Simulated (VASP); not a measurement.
A run of VASP 6.6.1 is set up as follows.

INCAR

```
SYSTEM = Co
ALGO = Normal
EDIFF = 1E-6
ENCUT = 600
GGA = RP
GGA_COMPAT = .FALSE.
ISIF = 2
ISMEAR = -1
LASPH = .TRUE.
LCHARG = .FALSE.
LREAL = .FALSE.
LWAVE = .FALSE.
NBANDS = 10
NELM = 120
PREC = Accurate
SIGMA = 0.1
```

The input KPOINTS:

```
k-points
0
G
  15 15 15
  0 0 0
```

Contents of POSCAR:

```
Co
1.0
    2.2425685048      0.0000000000      0.0000000000
    0.0000000000      2.2425685048      0.0000000000
    0.0000000000      0.0000000000      2.2425685048
Co
1
Direct
    0.0000000000      0.0000000000      0.0000000000
```

Potentials or basis: VASP PAW PBE potentials, release 64 (Co).

Run with:

```console
$ cat potpaw_PBE.64/Co/POTCAR > POTCAR
$ mpirun -np 1 vasp_std > vasp.out
```

(1) Predict the pressure.

## Answers

(1) 15.7 GPa.

Caveat: the PAW data sets were made with another functional, which shifts forces and pressure a little; the run has no spin polarisation.

Time and hardware: the RPBE single point behind this took 8.9 s on one MPI rank of Intel Xeon 6975P-C. The host was shared with other jobs.
